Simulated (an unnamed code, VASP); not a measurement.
**Be7B: VASP beside the unnamed code**

The input INCAR:

```
SYSTEM = Be7B
PREC     = Accurate       ! precision mode
ENCUT    = 600            ! plane-wave cutoff, eV
EDIFF    = 1E-6           ! SCF threshold, eV
ISMEAR   = 0              ! smearing method
SIGMA    = 0.1            ! smearing width, eV
LREAL    = .False.        ! projectors in reciprocal space
LASPH    = .True.         ! aspherical terms in the spheres
NELM     = 100            ! most SCF steps
ALGO     = Normal         ! electronic algorithm
ISIF     = 3              ! what is computed and relaxed
LWAVE    = .False.        ! write WAVECAR
LCHARG   = .False.        ! write CHGCAR
GGA      = PE             ! functional
IBRION   = 2              ! ionic algorithm
NSW      = 90             ! ionic steps
EDIFFG   = -0.04          ! ionic threshold
```

KPOINTS

```
regular mesh
0
Gamma
  4 4 4
  0 0 0
```

The input POSCAR:

```
Be7B
1.0
    4.2342332200      0.0000000000      0.0000000000
    0.0000000000      4.2342332200      0.0000000000
    0.0000000000      0.0000000000      4.2342332200
Be B
7 1
Direct
    0.2526152100      0.2526152100      0.2526152100
    0.0000000000      0.5000000000      0.5000000000
    0.5000000000      0.5000000000      0.0000000000
    0.5000000000      0.0000000000      0.5000000000
    0.7473847900      0.2526152100      0.7473847900
    0.7473847900      0.7473847900      0.2526152100
    0.2526152100      0.7473847900      0.7473847900
    0.0000000000      0.0000000000      0.0000000000
```

Input for the unnamed code:

```yaml
crystal:
  lattice:
    - [4.23423322, 0.0, 0.0]
    - [0.0, 4.23423322, 0.0]
    - [0.0, 0.0, 4.23423322]
  atoms:
    - { symbol: Be, position: [0.25261521, 0.25261521, 0.25261521] }
    - { symbol: Be, position: [0.0, 0.5, 0.5] }
    - { symbol: Be, position: [0.5, 0.5, 0.0] }
    - { symbol: Be, position: [0.5, 0.0, 0.5] }
    - { symbol: Be, position: [0.74738479, 0.25261521, 0.74738479] }
    - { symbol: Be, position: [0.74738479, 0.74738479, 0.25261521] }
    - { symbol: Be, position: [0.25261521, 0.74738479, 0.74738479] }
    - { symbol: B, position: [0.0, 0.0, 0.0] }
basis:
  ecutwfc: 420
kpoints:
  mp_grid: { grid: [4, 4, 4] }
hamiltonian:
  xc: pbe
scf:
  occupations: { method: gaussian, width: 0.1 }
  lower_state_search: "off"
output:
  forces: true
  stress: true
  eigenvalues: true
relax:
  adjacent_minimum: "off"
  f_tol: 0.04
  max_steps: 70
  cell: { stress_tol: 0.4 }
```

Change from the starting cell: species swapped into the Si7Ge type (P-43m, No. 215).

Alike in both runs: task relaxation of cell and atoms; functional PBE; k mesh 4 × 4 × 4; occupations gaussian, width 0.1 eV; no spin polarisation.

```csv
,VASP,unnamed code
version,VASP 6.6.1,unnamed code
potentials or method,"VASP PAW PBE potentials, release 64 (Be, B), cutoff 600 eV","scalar-relativistic, plane waves, PAW"
valence electrons in the cell,17,17
```

```tsv
	VASP	unnamed code	unnamed code less VASP
gap on the k mesh at the Fermi level, each at its own relaxed structure (eV)	none	none	-
relaxed volume (Å³/atom)	14.10	13.96	-0.137
relaxed length of the cell vector where the two differ most in proportion (Å)	4.832	4.816	-0.0158
```

A gap of «none» marks a metal or a gap that the smearing closes.

The k mesh is coarse, so the values compare programs but aren't converged. Noted on VASP's run: the volume moved by over 15 %.

Time and hardware:

|  | VASP | unnamed code |
| --- | --- | --- |
| wall time | not given | 13 s |
| run on | 1 core | 1 thread |
| processor | Intel Xeon Platinum 8488C (Sapphire Rapids) | Arm Neoverse V2 |
| launch command | `mpirun -np 1 vasp_std > vasp.out` | `dft run input.yaml --threads 1 --pin off --max-ram 2048MiB --backend cpu --events-out ev --progress --plain --runs-dir out` |

Each run was timed once on a shared host, so it is rough. The unnamed code's time covers its whole relaxation, of 9 steps. The unnamed code was a development build. These times show the scale of the cost.
